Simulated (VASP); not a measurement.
# BN (I-4m2) in VASP: single point with r2SCAN

Aim: the single point of BN with r2SCAN.

Program: VASP 6.6.1. These are calculated values, not measurements. Logs are shortened: lines on timing, memory, paths and dates and some standing lists are left out, and cuts for length are marked.

## (1) The cell of the first run

The structure is tetragonal, space group I-4m2 (No. 119). The conventional cell has a = 2.509 Å, b = 2.509 Å, c = 3.610 Å, α = 90.00°, β = 90.00°, γ = 90.00°. Within 2.1 Å of B (site symmetry -4m2) lie 4 N at 1.55 Å. N (site symmetry -4m2) has 4 B at 1.55 Å within 2.1 Å.

## (2) Single point, r2SCAN (biaxial xy strain -1.7%)

POSCAR reads:

```
BN
1.0
    0.0000000000      1.7739629383      1.8048254535
    1.7739629383      0.0000000000      1.8048254535
    1.7739629383      1.7739629383      0.0000000000
B N
1 1
Direct
    0.0000000000      0.0000000000      0.0000000000
    0.2500000000      0.2500000000      0.2500000000
```

INCAR.step1 reads:

```
SYSTEM = BN
PREC = Accurate
ENCUT = 1460
ISMEAR = 0
SIGMA = 0.01
LREAL = .False.
LASPH = .True.
NELM = 120
NBANDS = 11
GGA = PE
ALGO = Normal
EDIFF = 1E-5
LWAVE = .True.
LCHARG = .False.
GGA_COMPAT = .False.
```

INCAR.step2 reads:

```
SYSTEM = BN
PREC = Accurate
ENCUT = 1460
EDIFF = 1E-6
ISMEAR = 0
SIGMA = 0.01
LREAL = .False.
LASPH = .True.
NELM = 120
ALGO = Normal
ISIF = 2
LWAVE = .False.
LCHARG = .True.
METAGGA = R2SCAN
LMIXTAU = .True.
LELF = .True.
LVHAR = .True.
NBANDS = 11
ISTART = 1
GGA_COMPAT = .False.
```

KPOINTS reads:

```
regular mesh
0
Gamma
  12 12 12
  0 0 0
```

Potentials or basis: VASP PAW PBE potentials, release 64 (B_h, N_h).

Run with:

```console
> cat potpaw_PBE.64/B_h/POTCAR potpaw_PBE.64/N_h/POTCAR > POTCAR
> cp INCAR.step1 INCAR
> mpirun -np 1 vasp_std > vasp.out
> cp INCAR.step2 INCAR
> mpirun -np 1 vasp_std > vasp.out
```

OUTCAR:

```text
SYSTEM = BN
   PREC = Accurate
   ENCUT = 1460
   EDIFF = 1E-6
   ISMEAR = 0
   LREAL = .False.
   LASPH = .True.
   NELM = 120
   ISIF = 2
   METAGGA = R2SCAN
   ISTART = 1

 ion  position               nearest neighbor table
   1  0.000  0.000  0.000-
   2  0.250  0.250  0.250-

  LATTYP: Found a body centered tetragonal cell.
 ALAT       =     2.5087624465
 C/A-ratio  =     1.4388173388

  Lattice vectors:

 A1 = (  -1.7739629383,   0.0000000000,   1.8048254535)
 A2 = (   1.7739629383,   0.0000000000,   1.8048254535)
 A3 = (   0.0000000000,   1.7739629383,  -1.8048254535)

Analysis of symmetry for initial positions (statically):
=====================================================================
 Subroutine PRICEL returns:
 Original cell was already a primitive cell.

 Routine SETGRP: Setting up the symmetry group for a
 body centered tetragonal supercell.

 Subroutine GETGRP returns: Found  8 space group operations
 (whereof  8 operations were pure point group operations)
 out of a pool of 16 trial point group operations.

The static configuration has the point symmetry D_2d.

Analysis of symmetry for dynamics (positions and initial velocities):
=====================================================================
 Subroutine PRICEL returns:
 Original cell was already a primitive cell.

 Routine SETGRP: Setting up the symmetry group for a
 body centered tetragonal supercell.

 Subroutine GETGRP returns: Found  8 space group operations
 (whereof  8 operations were pure point group operations)
 out of a pool of 16 trial point group operations.

The dynamic configuration has the point symmetry D_2d.

 Subroutine INISYM returns: Found  8 space group operations
 (whereof  8 operations are pure point group operations),
 and found     1 'primitive' translations

----------------------------------------------------------------------------------------

                                     Primitive cell

  volume of cell :      11.3594

  direct lattice vectors                    reciprocal lattice vectors
     0.000000000  1.773962938  1.804825453    -0.281854817  0.281854817  0.277035100
     1.773962938  0.000000000  1.804825453     0.281854817 -0.281854817  0.277035100
     1.773962938  1.773962938  0.000000000     0.281854817  0.281854817 -0.277035100

  length of vectors
     2.530679637  2.530679637  2.508762446     0.485420151  0.485420151  0.485420151

  position of ions in fractional coordinates (direct lattice)
     0.000000000  0.000000000  0.000000000
     0.250000000  0.250000000  0.250000000

  ion indices of the primitive-cell ions
   primitive index   ion index
                 1           1
                 2           2

----------------------------------------------------------------------------------------

 KPOINTS: regular mesh

Automatic generation of k-mesh.
 Grid dimensions read from file:
 generate k-points for:   12   12   12

 Generating k-lattice:

  Cartesian coordinates                     Fractional coordinates (reciprocal lattice)
    -0.023487901  0.023487901  0.023086258     0.083333333  0.000000000  0.000000000
     0.023487901 -0.023487901  0.023086258     0.000000000  0.083333333  0.000000000
     0.023487901  0.023487901 -0.023086258    -0.000000000 -0.000000000  0.083333333

  Length of vectors
     0.040451679  0.040451679  0.040451679

  Shift w.r.t. Gamma in fractional coordinates (k-lattice)
     0.000000000  0.000000000  0.000000000

 Subroutine IBZKPT returns following result:
 ===========================================

 Found    163 irreducible k-points:

 Following reciprocal coordinates:
            Coordinates               Weight
  0.000000  0.000000  0.000000      1.000000
  0.083333  0.000000  0.000000      8.000000
  0.166667 -0.000000  0.000000      8.000000
  0.250000  0.000000  0.000000      8.000000
  0.333333  0.000000  0.000000      8.000000
  0.416667  0.000000  0.000000      8.000000
[... 16 lines left out ...]
  0.500000  0.166667  0.000000      8.000000
 -0.416667  0.166667  0.000000      8.000000
 [... further k-points ...]
   k-points           NKPTS =    163   k-points in BZ     NKDIM =    163   number of bands    NBANDS=     11
   number of dos      NEDOS =    301   number of ions     NIONS =      2
   total plane-waves  NPLWV =  32768
   dimension x,y,z NGX =    32 NGY =   32 NGZ =   32
   dimension x,y,z NGXF=    64 NGYF=   64 NGZF=   64
   ions per type =               1   1
   NGX,Y,Z   is equivalent  to a cutoff of  21.02, 21.02, 21.21 a.u.
   NGXF,Y,Z  is equivalent  to a cutoff of  42.04, 42.04, 42.41 a.u.
 SYSTEM =  BN
   PREC   = accura    normal or accurate (medium, high low for compatibility)
   ISTART =      1    job   : 0-new  1-cont  2-samecut
   ICHARG =      0    charge: 1-file 2-atom 10-const
   ISPIN  =      1    spin polarized calculation?
   LNONCOLLINEAR =      F non collinear calculations
   LSORBIT =      F    spin-orbit coupling
   LASPH  =      T    aspherical Exc in radial PAW
   ENCUT  = 1460.0 eV 107.31 Ry   10.36 a.u.   7.88  7.88  7.82*2*pi/ulx,y,z
   NELM   =    120;   NELMIN=  2; NELMDL=  0     # of ELM steps
   EDIFF  = 0.1E-05   stopping-criterion for ELM
   LREAL  =      F    real-space projection
   EDIFFG = 0.1E-04   stopping-criterion for IOM
   NSW    =      0    number of steps for IOM
   IBRION =     -1    ionic relax: 0-MD 1-quasi-New 2-CG
   NFREE  =      0    steps in history (QN), initial steepest desc. (CG)
   ISIF   =      2    stress and relaxation
   ISYM   =      2    0-nonsym 1-usesym 2-fastsym
   POTIM  = 0.5000    time-step for ionic-motion
   TEBEG  =    0.0;   TEEND  =   0.0 temperature during run
   PSTRESS=    0.0 pullay stress
   NELECT =       8.0000    total number of electrons
   NUPDOWN=      -1.0000    fix difference up-down
   EMIN   =  10.00;   EMAX   =-10.00  energy-range for DOS
   EFERMI =   0.00;   METHOD = LEGACY
   ISMEAR =     0;   SIGMA  =   0.01  broadening in eV -4-tet -1-fermi 0-gaus
   EFERMI_NEDOS =   21; number of points for ismear=-14 and -15
   IALGO  =     38    algorithm
   IMIX   =      4    mixing-type and parameters
     AMIX     =   0.40;   BMIX     =  1.00
     AMIX_MAG =   1.60;   BMIX_MAG =  1.00
  volume/ion in A,a.u.               =       5.68        38.33
  Fermi-wavevector in a.u.,A,eV,Ry     =   1.456532  2.752447 28.864567  2.121486
  Thomas-Fermi vector in A             =   2.573439
   LORBIT       =      0    0 simple, 1 ext, 2 COOP (PROOUT), +10 PAW based schemes
   METAGGA = R2SCAN    functional components
   LHFCALC =     F    Hartree Fock is set to
   AEXX    =    0.0000 exact exchange contribution
   IVDW    =     0    specifies the selected vdW correction
   LEPSILON=     F    determine dielectric tensor
   LRPA    =     F    only Hartree local field effects (RPA)
 non-spin polarized calculation
 Gauss-broadening in eV      SIGMA  =   0.01
  energy-cutoff  :     1460.00
  volume of cell :       11.36
 maximum number of plane-waves:      1457
   NGX = 15   NGY = 15   NGZ = 15

 number of electron       8.0000000 magnetization

 Free energy of the ion-electron system (eV)
  ---------------------------------------------------
  ext. energy  EPLUGINS =         0.00000000
  ---------------------------------------------------
  free energy    TOTEN  =       -19.18224739 eV

  energy without entropy =      -19.18224739  energy(sigma->0) =      -19.18224739

 E-fermi :   9.5994     XC(G=0): -13.9668

 val. band max:        9.5368466903   @ k =   0.0000   0.0000   0.0000
 cond. band min:      14.4129258706   @ k =   0.5000   0.0000   0.5000
 fundamental gap:      4.8760791804
 Fermi energy:         9.5994353575

 k-point     1 :       0.0000    0.0000    0.0000
  band No.  band energies     occupation
      1     -12.2638      2.00000
      2       9.3535      2.00000
      3       9.5368      2.00000
      4       9.5368      2.00000
      5      19.1805      0.00000
      6      19.1805      0.00000
      7      19.3077      0.00000
      8      21.2170      0.00000
      9      36.4012      0.00000
     10      38.1524      0.00000
     11      39.2105      0.00000

 k-point     2 :       0.0833    0.0000    0.0000
  band No.  band energies     occupation
      1     -12.0834      2.00000
      2       8.4931      2.00000
      3       9.2220      2.00000
      4       9.3505      2.00000
      5      19.4269      0.00000
      6      19.4832      0.00000
      7      19.6308      0.00000
      8      21.7776      0.00000
      9      35.9837      0.00000
     10      36.2505      0.00000
     11      36.8577      0.00000

 k-point     3 :       0.1667   -0.0000    0.0000
  band No.  band energies     occupation
      1     -11.5487      2.00000
      2       6.2506      2.00000
      3       8.7252      2.00000
      4       8.8968      2.00000
      5      19.8394      0.00000
      6      20.1934      0.00000
      7      20.2955      0.00000
      8      23.1556      0.00000
      9      34.5501      0.00000
     10      35.1239      0.00000
     11      35.4708      0.00000

 k-point     4 :       0.2500    0.0000    0.0000
  band No.  band energies     occupation
      1     -10.6854      2.00000
      2       3.6058      2.00000
      3       8.1568      2.00000
      4       8.3726      2.00000
      5      20.1795      0.00000
      6      20.8815      0.00000
      7      20.9128      0.00000
      8      24.5709      0.00000
      9      34.2523      0.00000
     10      34.6304      0.00000
     11      34.9152      0.00000
[... 239 lines left out ...]
 k-point    22 :       0.4167    0.1667    0.0000
  band No.  band energies     occupation
      1      -8.6533      2.00000
      2       0.7596      2.00000
      3       5.9623      2.00000
      4       6.4358      2.00000
      5      19.0351      0.00000
      6      23.0676      0.00000
      7      23.7024      0.00000
      8      24.7752      0.00000
      9      31.5694      0.00000
     10      37.8062      0.00000
     11      39.8905      0.00000

 k-point    23 :       0.5000    0.1667    0.0000
  band No.  band energies     occupation
      1      -7.6177      2.00000
      2      -0.9161      2.00000
      3       5.3166      2.00000
      4       6.5258      2.00000
      5      19.4059      0.00000
      6      23.0067      0.00000
      7      23.4197      0.00000
      8      26.2258      0.00000
      9      32.0890      0.00000
     10      38.1148      0.00000
     11      39.0994      0.00000

 k-point    24 :      -0.4167    0.1667    0.0000
  band No.  band energies     occupation
      1      -7.3859      2.00000
      2      -1.2497      2.00000
      3       4.8889      2.00000
      4       6.8714      2.00000
      5      19.9085      0.00000
      6      22.8609      0.00000
      7      22.9696      0.00000
      8      26.8145      0.00000
      9      32.5253      0.00000
     10      36.5673      0.00000
     11      38.5290      0.00000

 [... further k-points ...]

------------------------ aborting loop because EDIFF is reached ----------------------------------------

  FORCE on cell =-STRESS in cart. coord.  units (eV):
  Direction    XX          YY          ZZ          XY          YZ          ZX
  --------------------------------------------------------------------------------------
  -------------------------------------------------------------------------------------
  Total        1.2660655      1.2660655      0.4241641      0.0000000     -0.0000000      0.0000000
  in kB      178.5716283    178.5716283     59.8260390      0.0000000     -0.0000000      0.0000000
  external PRESSURE =     138.9897652 kB  Pullay stress =       0.0000000 kB

 VOLUME and BASIS-vectors are now :
 -----------------------------------------------------------------------------
  energy-cutoff  :     1460.00
  volume of cell :       11.36
      direct lattice vectors                 reciprocal lattice vectors
     0.000000000  1.773962938  1.804825453    -0.281854817  0.281854817  0.277035100
     1.773962938  0.000000000  1.804825453     0.281854817 -0.281854817  0.277035100
     1.773962938  1.773962938  0.000000000     0.281854817  0.281854817 -0.277035100

 POSITION                                       TOTAL-FORCE (eV/Angst)
 -----------------------------------------------------------------------------------
      0.00000      0.00000      0.00000         0.000000      0.000000     -0.000000
      0.88698      0.88698      0.90241        -0.000000     -0.000000      0.000000
 -----------------------------------------------------------------------------------
    total drift:                               -0.000000     -0.000000     -0.000000

  FREE ENERGIE OF THE ION-ELECTRON SYSTEM (eV)
  ---------------------------------------------------
  free  energy   TOTEN  =       -19.1822473866 eV

  energy  without entropy=      -19.1822473866  energy(sigma->0) =      -19.18224739
```

Run time: 4.8 min. Hardware: 1 thread of AMD EPYC 7R43 (Zen 3), shared host; peak memory 0.21 GiB.

Results:

- Free energy: -19.1822 eV
- Pressure: 13.9 GPa
- Band gap on the k mesh: 4.88 eV (least direct gap 9.64 eV)

Stress tensor (GPa, compression positive):
```
17.86  0.00  0.00
 0.00 17.86  0.00
 0.00  0.00  5.98
```

Caveat: the cell differs from its parent crystal (biaxial xy strain -1.7%); the stress differs along the axes, from 6 to 18 GPa; the PAW data sets were made with another functional, which shifts forces and pressure a little.
